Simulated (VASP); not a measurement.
# Y (I4/mmm) in VASP: further runs

Y is run at these levels: LDA; tasks: electric field gradients.

Program: VASP 6.6.1. These are calculated values, not measurements. Logs are shortened: lines on timing, memory, paths and dates and some standing lists are left out, and cuts for length are marked.

**1. The cell of the first run**

Symmetry: I4/mmm, No. 139, tetragonal system. The conventional cell has a = 3.514 Å, b = 3.514 Å, c = 4.871 Å, α = 90.00°, β = 90.00°, γ = 90.00°. Y (site symmetry 4/mmm) has 12 Y at 3.48 to 3.51 Å within 4.6 Å.

**2. Electric field gradients, LDA (zz strain of -2 %)**

INCAR reads:

```
SYSTEM = Y
PREC = Accurate
ENCUT = 400
EDIFF = 1E-8
ISMEAR = -1
SIGMA = 0.05
LREAL = .FALSE.
LASPH = .TRUE.
NELM = 120
ALGO = Normal
ISIF = 2
LWAVE = .FALSE.
LCHARG = .FALSE.
GGA = CA
LEFG = .TRUE.
NBANDS = 12
GGA_COMPAT = .FALSE.
```

KPOINTS reads:

```
regular mesh
0
G
  13 13 13
  0 0 0
```

POSCAR reads:

```
Y
1.0
    0.0000000000      2.4850000000      2.4353000000
    2.4850000000      0.0000000000      2.4353000000
    2.4850000000      2.4850000000      0.0000000000
Y
1
Direct
    0.0000000000      0.0000000000      0.0000000000
```

Potentials or basis: VASP PAW LDA potentials, release 64 (Y_sv).

Command:

```console
$ cat potpaw_LDA.64/Y_sv/POTCAR > POTCAR
$ mpirun -np 1 vasp_std > vasp.out
```

OUTCAR:

```text
SYSTEM = Y
   PREC = Accurate
   ENCUT = 400
   EDIFF = 1E-8
   ISMEAR = -1
   LREAL = .FALSE.
   LASPH = .TRUE.
   NELM = 120
   ISIF = 2
   GGA = CA

 ion  position               nearest neighbor table
   1  0.000  0.000  0.000-

  LATTYP: Found a body centered tetragonal cell.
 ALAT       =     3.5143207025
 C/A-ratio  =     1.3859292911

  Lattice vectors:

 A1 = (   0.0000000000,  -2.4850000000,  -2.4353000000)
 A2 = (   0.0000000000,   2.4850000000,  -2.4353000000)
 A3 = (   2.4850000000,   0.0000000000,   2.4353000000)

Analysis of symmetry for initial positions (statically):
=====================================================================
 Subroutine PRICEL returns:
 Original cell was already a primitive cell.

 Routine SETGRP: Setting up the symmetry group for a
 body centered tetragonal supercell.

 Subroutine GETGRP returns: Found 16 space group operations
 (whereof 16 operations were pure point group operations)
 out of a pool of 16 trial point group operations.

The static configuration has the point symmetry D_4h.

Analysis of symmetry for dynamics (positions and initial velocities):
=====================================================================
 Subroutine PRICEL returns:
 Original cell was already a primitive cell.

 Routine SETGRP: Setting up the symmetry group for a
 body centered tetragonal supercell.

 Subroutine GETGRP returns: Found 16 space group operations
 (whereof 16 operations were pure point group operations)
 out of a pool of 16 trial point group operations.

The dynamic configuration has the point symmetry D_4h.

 Subroutine INISYM returns: Found 16 space group operations
 (whereof 16 operations are pure point group operations),
 and found     1 'primitive' translations

----------------------------------------------------------------------------------------

                                     Primitive cell

  volume of cell :      30.0771

  direct lattice vectors                    reciprocal lattice vectors
     0.000000000  2.485000000  2.435300000    -0.201207243  0.201207243  0.205313514
     2.485000000  0.000000000  2.435300000     0.201207243 -0.201207243  0.205313514
     2.485000000  2.485000000  0.000000000     0.201207243  0.201207243 -0.205313514
[... 120 lines left out ...]

 Free energy of the ion-electron system (eV)
  ---------------------------------------------------
  ext. energy  EPLUGINS =         0.00000000
  ---------------------------------------------------
  free energy    TOTEN  =        -6.94226188 eV

  energy without entropy =       -6.93056284  energy(sigma->0) =       -6.93641236

 E-fermi :   3.3117     XC(G=0):  -9.9872

 val. band max:        3.3103522515   @ k =   0.4615   0.0769   0.2308
 cond. band min:       3.3284613533   @ k =  -0.2308   0.2308   0.1538
 fundamental gap:      0.0181091018
 Fermi energy:         3.3117437116

 k-point     1 :       0.0000    0.0000    0.0000
  band No.  band energies     occupation
      1     -38.9499      2.00000
      2     -18.6982      2.00000
      3     -18.6982      2.00000
      4     -18.6954      2.00000
      5      -1.5365      2.00000
      6       5.0727      0.00000
      7       5.0727      0.00000
      8       5.2470      0.00000
      9       7.1929      0.00000
     10       7.4492      0.00000
     11      12.5855      0.00000
     12      15.9083      0.00000
[... 331 lines left out ...]
 k-point    24 :       0.4615    0.1538    0.0000
  band No.  band energies     occupation
      1     -38.8519      2.00000
      2     -19.3580      2.00000
      3     -18.8701      2.00000
      4     -18.8453      2.00000
      5       1.5967      2.00000
      6       3.5062      0.04008
      7       4.5860      0.00000
      8       5.4654      0.00000
      9       8.6369      0.00000
     10       9.0606      0.00000
     11      11.8351      0.00000
     12      14.0504      0.00000

 [... further k-points ...]
[... 5 lines left out ...]
  --------------------------------------------------------------------------------------
  -------------------------------------------------------------------------------------
  Total       -0.2400380     -0.2400380     -0.1181047      0.0000000      0.0000000      0.0000000
  in kB      -12.7866068    -12.7866068     -6.2913284      0.0000000      0.0000000      0.0000000
  external PRESSURE =     -10.6215140 kB  Pullay stress =       0.0000000 kB

 VOLUME and BASIS-vectors are now :
 -----------------------------------------------------------------------------
  energy-cutoff  :      400.00
  volume of cell :       30.08
      direct lattice vectors                 reciprocal lattice vectors
     0.000000000  2.485000000  2.435300000    -0.201207243  0.201207243  0.205313514
     2.485000000  0.000000000  2.435300000     0.201207243 -0.201207243  0.205313514
     2.485000000  2.485000000  0.000000000     0.201207243  0.201207243 -0.205313514

 POSITION                                       TOTAL-FORCE (eV/Angst)
 -----------------------------------------------------------------------------------
      0.00000      0.00000      0.00000         0.000000     -0.000000      0.000000
 -----------------------------------------------------------------------------------
    total drift:                                0.000000      0.000000      0.000000

  FREE ENERGIE OF THE ION-ELECTRON SYSTEM (eV)
  ---------------------------------------------------
  free  energy   TOTEN  =        -6.9422618824 eV

  energy  without entropy=       -6.9305628368  energy(sigma->0) =       -6.93641236

 Electric field gradients (V/A^2)
---------------------------------------------------------------------
 ion       V_xx      V_yy      V_zz      V_xy      V_xz      V_yz
---------------------------------------------------------------------
   1      -0.811    -0.811     1.621    -0.000    -0.000    -0.000
---------------------------------------------------------------------

 Electric field gradients after diagonalization (V/A^2)
 (convention: |V_zz| > |V_xx| > |V_yy|)
----------------------------------------------------------------------
 ion       V_xx      V_yy      V_zz     asymmetry (V_yy - V_xx)/ V_zz
----------------------------------------------------------------------
   1      -0.811    -0.811     1.621       0.000
----------------------------------------------------------------------

           NMR quadrupolar parameters

 Cq : quadrupolar parameter    Cq=e*Q*V_zz/h
 eta: asymmetry parameters     (V_yy - V_xx)/ V_zz
 Q  : nuclear electric quadrupole moment in mb (millibarn)
----------------------------------------------------------------------
 ion       Cq(MHz)       eta       Q (mb)
----------------------------------------------------------------------
   1       0.004       0.000       1.000
----------------------------------------------------------------------
```

OSZICAR:

```text
N       E                     dE             d eps       ncg     rms          rms(c)
DAV:   1     0.208029518657E+02    0.20803E+02   -0.48292E+03  4792   0.687E+02
DAV:   2    -0.605898179339E+01   -0.26862E+02   -0.26112E+02  5640   0.148E+02
DAV:   3    -0.709749431894E+01   -0.10385E+01   -0.10251E+01  6504   0.196E+01
DAV:   4    -0.712050568231E+01   -0.23011E-01   -0.23003E-01  5300   0.289E+00
DAV:   5    -0.712093889802E+01   -0.43322E-03   -0.43321E-03  6080   0.313E-01    0.232E+01
DAV:   6    -0.697102060609E+01    0.14992E+00   -0.18401E-01  5164   0.277E+00    0.142E+01
DAV:   7    -0.694623484080E+01    0.24786E-01   -0.24674E-01  5760   0.318E+00    0.112E+00
DAV:   8    -0.694229486585E+01    0.39400E-02   -0.28299E-02  5380   0.132E+00    0.160E-01
DAV:   9    -0.694226737690E+01    0.27489E-04   -0.85199E-04  5796   0.231E-01    0.578E-02
DAV:  10    -0.694226180982E+01    0.55671E-05   -0.43947E-05  5408   0.558E-02    0.169E-02
DAV:  11    -0.694226186064E+01   -0.50821E-07   -0.61009E-06  5560   0.217E-02    0.127E-02
DAV:  12    -0.694226188131E+01   -0.20676E-07   -0.76362E-07  5360   0.793E-03    0.269E-03
DAV:  13    -0.694226188241E+01   -0.11000E-08   -0.39571E-08  6096   0.160E-03
   1 F= -.69422619E+01 E0= -.69364124E+01  d E =-.116990E-01
```

stdout:

```text
POSCAR found type information on POSCAR Y
 POSCAR found :  1 types and       1 ions
 scaLAPACK will be used
 LDA part: xc-table for (Slater(with rela. corr.)+CA(PZ))
 , standard interpolation
 POSCAR, INCAR and KPOINTS ok, starting setup
 FFT: planning ... GRIDC
 FFT: planning ... GRID_SOFT
 FFT: planning ... GRID
 WAVECAR not read
 entering main loop
ion   1
```

Run time: 26 s. Hardware: 1 thread of Intel Xeon (Emerald Rapids), shared host; peak memory 0.18 GiB.

Results:

```
Free energy                             : -6.9423 eV
Pressure                                : -1.1 GPa
Band gap on the k mesh                  : zero (an odd number of electrons rules out a gap without spin polarisation)
Largest electric field gradient by atom : Y +1.6 V/Å²
```

Electric field gradients, principal values (V/Å²):
```tsv
atom	least	middle	greatest (by size)
1 Y	-0.811	-0.811	1.621
```

Caveat: the cell differs from its parent crystal (zz strain of -2 %); without QUAD_EFG the Cq values of the log hold for a quadrupole moment of 1 mb, not for the nuclei.

**3. Electric field gradients, LDA (zz strain of +2 %)**

INCAR reads:

```
ALGO = Normal
EDIFF = 1E-8
ENCUT = 400
GGA_COMPAT = F
ISIF = 2
ISMEAR = -1
LASPH = T
LCHARG = F
LEFG = T
LREAL = F
LWAVE = F
NBANDS = 12
NELM = 120
PREC = Accurate
SIGMA = 0.05
```

KPOINTS reads:

```
k-points
0
Gamma
  13 13 13
```

POSCAR reads:

```
Y
1.0
    0.0000000000      2.4850000000      2.5347000000
    2.4850000000      0.0000000000      2.5347000000
    2.4850000000      2.4850000000      0.0000000000
Y
1
Direct
    0.0000000000      0.0000000000      0.0000000000
```

Potentials or basis: VASP PAW LDA potentials, release 64 (Y_sv).

Command:

```console
$ cat potpaw_LDA.64/Y_sv/POTCAR > POTCAR
$ mpirun -np 1 vasp_std > vasp.out
```

OUTCAR:

```text
EDIFF = 1E-8
   ENCUT = 400
   ISIF = 2
   ISMEAR = -1
   LASPH = T
   LREAL = F
   NELM = 120
   PREC = Accurate

 ion  position               nearest neighbor table
   1  0.000  0.000  0.000-

  LATTYP: Found a body centered tetragonal cell.
 ALAT       =     3.5143207025
 C/A-ratio  =     1.4424978336

  Lattice vectors:

 A1 = (  -2.4850000000,   0.0000000000,   2.5347000000)
[... 565 lines left out ...]
 -----------------------------------------------------------------------------------
    total drift:                                0.000000      0.000000     -0.000000

  FREE ENERGIE OF THE ION-ELECTRON SYSTEM (eV)
  ---------------------------------------------------
  free  energy   TOTEN  =        -6.9281670770 eV

  energy  without entropy=       -6.9160576942  energy(sigma->0) =       -6.92211239

 Electric field gradients (V/A^2)
---------------------------------------------------------------------
 ion       V_xx      V_yy      V_zz      V_xy      V_xz      V_yz
---------------------------------------------------------------------
   1       0.994     0.994    -1.988    -0.000    -0.000    -0.000
---------------------------------------------------------------------

 Electric field gradients after diagonalization (V/A^2)
 (convention: |V_zz| > |V_xx| > |V_yy|)
----------------------------------------------------------------------
 ion       V_xx      V_yy      V_zz     asymmetry (V_yy - V_xx)/ V_zz
----------------------------------------------------------------------
   1       0.994     0.994    -1.988       0.000
----------------------------------------------------------------------

           NMR quadrupolar parameters

 Cq : quadrupolar parameter    Cq=e*Q*V_zz/h
 eta: asymmetry parameters     (V_yy - V_xx)/ V_zz
 Q  : nuclear electric quadrupole moment in mb (millibarn)
----------------------------------------------------------------------
 ion       Cq(MHz)       eta       Q (mb)
----------------------------------------------------------------------
   1      -0.005       0.000       1.000
----------------------------------------------------------------------
```

Wall time 31 s (1 thread of Intel Xeon 8481C, shared host); peak memory 0.18 GiB.

Results:

- Free energy: -6.9282 eV
- Pressure: -2.6 GPa
- Band gap on the k mesh: zero (an odd number of electrons rules out a gap without spin polarisation)
- Largest electric field gradient by atom: Y -2.0 V/Å²

Levels at points of the mesh, in eV from the Fermi level:
| k point | band 2 | band 3 | band 4 | band 5 | band 6 | band 7 | band 8 | band 9 | band 10 | band 11 |
| --- | --- | --- | --- | --- | --- | --- | --- | --- | --- | --- |
| (0.00, 0.00, 0.00) | -22.14 | -22.14 | -22.14 | -4.80 | 1.66 | 1.83 | 1.83 | 3.73 | 3.98 | 9.16 |

Electric field gradients, principal values (V/Å²):
| atom | least | middle | greatest (by size) |
| --- | --- | --- | --- |
| 1 Y | 0.994 | 0.994 | -1.988 |

Caveat: the cell differs from its parent crystal (zz strain of +2 %); without QUAD_EFG the Cq values of the log hold for a quadrupole moment of 1 mb, not for the nuclei.
